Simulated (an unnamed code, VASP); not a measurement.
## Two plane-wave programs on NaTaO

The input INCAR:

```
PREC     = Accurate       # precision mode
ENCUT    = 600            # plane-wave cutoff, eV
EDIFF    = 1E-6           # SCF threshold, eV
ISMEAR   = 0              # smearing method
SIGMA    = 0.1            # smearing width, eV
LREAL    = F              # projectors in reciprocal space
LASPH    = T              # aspherical terms in the spheres
NELM     = 120            # most SCF steps
ALGO     = Normal         # electronic algorithm
ISIF     = 2              # what is computed and relaxed
LWAVE    = F              # write WAVECAR
LCHARG   = F              # write CHGCAR
GGA      = PE             # functional
NBANDS   = 19             # bands
GGA_COMPAT= F
```

File KPOINTS:

```
regular mesh
0
Gamma
  6 6 4
```

Contents of POSCAR:

```
NaTaO
1.0
    2.9441991468      0.0000000000      0.0000000000
   -1.4720995734      2.5497512550      0.0000000000
    0.0000000000      0.0000000000      5.8975062681
Na Ta O
1 1 1
Direct
    0.3333333333      0.6666666667      0.0732646455
    0.0000000000      0.0000000000      0.5782452843
    0.6666666667      0.3333333333      0.3484900602
```

Input for the unnamed code:

```yaml
crystal:
  lattice:
    - [2.9441991468, 0.0, 0.0]
    - [-1.4720995734, 2.549751255, 0.0]
    - [0.0, 0.0, 5.8975062681]
  atoms:
    - { symbol: Na, position: [0.3333333333, 0.6666666667, 0.0732646455] }
    - { symbol: Ta, position: [0.0, 0.0, 0.5782452843] }
    - { symbol: O, position: [0.6666666667, 0.3333333333, 0.3484900602] }
basis:
  ecutwfc: 420
kpoints:
  mp_grid: { grid: [6, 6, 4] }
hamiltonian:
  xc: pbe
scf:
  occupations: { method: gaussian, width: 0.1 }
  lower_state_search: "off"
output:
  forces: true
  stress: true
  eigenvalues: true
```

Change from the starting cell: species swapped into the PtSeS type (P3m1, No. 156).

Alike in both runs: task single point; functional PBE; k mesh 6 × 6 × 4; occupations gaussian, width 0.1 eV; no spin polarisation.

|  | VASP | unnamed code |
| --- | --- | --- |
| version | VASP 6.6.1 | unnamed code |
| potentials or method | VASP PAW PBE potentials, release 64 (Na_pv, Ta_pv, O) | scalar-relativistic, plane waves, PAW |
| plane-wave cutoff (eV) | 600 | 420 |
| valence electrons in the cell | 24 | 28 |

The unnamed code gave:

| Quantity | Value |
| --- | --- |
| gap on the k mesh at the Fermi level (eV) | 0.46 |
| least direct gap on the mesh (eV) | 1.01 |
| pressure (GPa) | 0.0 |
| traceless stress, the component that is largest in VASP (GPa) | -0.23 |
| rms of the force components (eV/Å) | 0.025 |

Task: Which values does VASP return?

Result: gap on the k mesh at the Fermi level (eV): 0.45; least direct gap on the mesh (eV): 1.01; pressure (GPa): 0.2; traceless stress, the component that is largest in VASP (GPa): -0.22; rms of the force components (eV/Å): 0.003.

Atom by atom the forces differ by 0.022 eV/Å (rms over components). VASP's potentials hold 24 valence electrons a cell and the unnamed code's 28, so a difference there can come from the potentials and not from the codes.

Neither program's run includes spin-orbit coupling.

How long it took:

- unnamed code: 2.1 s of wall time on 1 thread of an Arm Neoverse V1, started by `dft run input.yaml --threads 1 --pin off --max-ram 2560MiB --backend cpu --events-out ev --progress --plain --runs-dir out`.

Each time is that of a single run on a shared host, so it is rough. A run may also have computed things that aren't shown. The unnamed code was a development build. These times show the scale of the cost.
